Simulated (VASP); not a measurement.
A run of VASP 6.6.1:

INCAR

```
PREC = Accurate
ENCUT = 520
EDIFF = 1E-6
ISMEAR = 0
SIGMA = 0.05
LREAL = Auto
LASPH = True
NELM = 100
ALGO = Normal
ISIF = 2
LWAVE = False
LCHARG = False
NBANDS = 211
NCORE = 2
```

The input KPOINTS:

```
regular mesh
0
Gamma
  1 2 1
```

The input POSCAR:

```
Ge24H10NF3
1.0
   12.0066730000      0.0000000000      0.0000000000
    4.0022240000      6.9320560000      0.0000000000
    0.0000000000      0.0000000000     19.1747530000
H Ge N F
10 24 1 3
Direct
    0.1111111000      0.1666667000      0.0521519000
    0.4444444000      0.1666667000      0.0521519000
    0.7777778000      0.1666667000      0.0521519000
    0.1111111000      0.6666667000      0.0521519000
    0.4444444000      0.6666667000      0.0521519000
    0.7777778000      0.6666667000      0.0521519000
    0.6675508604     -0.0055356499      0.4174101051
    0.0015870222      0.4944282107      0.4177943570
    0.3314871300      0.4986721846      0.4184352768
    0.6669359316      0.4997152495      0.4181480802
    0.1111111000      0.1666667000      0.1329874000
    0.4444444000      0.1666667000      0.1329874000
    0.7777778000      0.1666667000      0.1329874000
    0.1111111000      0.6666667000      0.1329874000
    0.4444444000      0.6666667000      0.1329874000
    0.7777778000      0.6666667000      0.1329874000
   -0.1110620031      0.3332735281      0.1750056920
    0.2220145933      0.3335773139      0.1751265664
    0.5552844556      0.3340939247      0.1741171366
   -0.1110066814      0.8334559718      0.1745473992
    0.2214491658      0.8348970129      0.1768879909
    0.5551839929      0.8337739174      0.1744109008
   -0.1034174067      0.3121939883      0.2999890190
    0.2287324065      0.3137070202      0.3002052929
    0.5549759304      0.3336094653      0.2994721644
   -0.1035549909      0.8370856102      0.2992387618
    0.2149243646      0.8515958404      0.3020932348
    0.5438528538      0.8403486539      0.2992060461
    0.0004129153     -0.0029043698      0.3671645457
    0.3332753755     -0.0030006110      0.3673326084
    0.6685132629     -0.0064375634      0.3366814384
    0.0010186896      0.4965534525      0.3370429110
    0.3275407827      0.5081620225      0.3377236703
    0.6688370634      0.5022428311      0.3374735446
    0.5566074502      0.3301366057      0.4838136674
    0.6748920255      0.2403356049      0.5151087330
    0.4979450390      0.5056608542      0.5164532043
    0.4979708809      0.2403606502      0.5148535225
```

Potentials or basis: VASP PAW LDA potentials, release 64 (H, Ge_d, N, F).

The run is started by

```console
$ cat potpaw_LDA.64/H/POTCAR potpaw_LDA.64/Ge_d/POTCAR potpaw_LDA.64/N/POTCAR potpaw_LDA.64/F/POTCAR > POTCAR
$ mpirun -np 4 vasp_std > vasp.out
```

Hardware: 4 MPI ranks on AMD EPYC 7R43 64-Core Processor (Zen 3), on a shared host.

How long does it take, and how much memory?

Wall time 15 min on 4 MPI ranks on AMD EPYC 7R43 64-Core Processor (Zen 3), with other jobs on the host, peak memory 0.46 GiB a rank. Counts: scf iterations 26, k points 2.
